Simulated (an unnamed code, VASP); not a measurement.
## Two plane-wave programs on Ga4TeO

```
Ga Te O
1.0
     2.83889   -5.00588    0.00000
     2.83889    5.00588    0.00000
     0.00000    0.00000    4.65621
Ga Te O
4 1 1
Direct
  0.32104 0.67896 0.00000
  0.67896 0.32104 0.00000
  0.00000 0.50000 0.50000
  0.50000 0.00000 0.50000
  0.00000 0.00000 0.50000
  0.50000 0.50000 0.00000
```

Change from the starting cell: species swapped into the CeGaCu4 type (Cmmm, No. 65).

Alike in both runs: functional PBE; k mesh 4 × 4 × 4; occupations gaussian, width 0.1 eV; no spin polarisation.

The unnamed code relaxed the structure, and its values are those at the end. VASP's run is a single point on that final structure, the one shown.

|  | VASP | unnamed code |
| --- | --- | --- |
| version | VASP 6.6.1 | unnamed code |
| potentials or method | VASP PAW PBE potentials, release 64 (Ga_d, Te, O) | scalar-relativistic, plane waves, PAW |
| plane-wave cutoff (eV) | 520 | 420 |
| valence electrons in the cell | 64 | 74 |

The unnamed code gave:

```
gap on the k mesh at the Fermi level (eV) : none
pressure (GPa)                            : 0.0
rms of the force components (eV/Å)        : 0.000
```

**Question.** Which values does VASP return?

**Answer.** gap on the k mesh at the Fermi level (eV): none; pressure (GPa): 0.1; rms of the force components (eV/Å): 0.007.

A gap of «none» marks a metal or a gap that the smearing closes. VASP's potentials hold 64 valence electrons a cell and the unnamed code's 74, so a difference there can come from the potentials and not from the codes.

Spin-orbit coupling is off throughout.

Time and hardware:

- unnamed code: 142 s of wall time on 1 thread of an Arm Neoverse V1, started by `dft run input.yaml --threads 1 --pin off --max-ram 2560MiB --backend cpu --events-out ev --progress --plain --runs-dir out`.

Each run was timed once on a host shared with other jobs, which can slow it. The unnamed code's time covers its whole relaxation, of 17 steps. The unnamed code was a development build. These times show the scale of the cost.
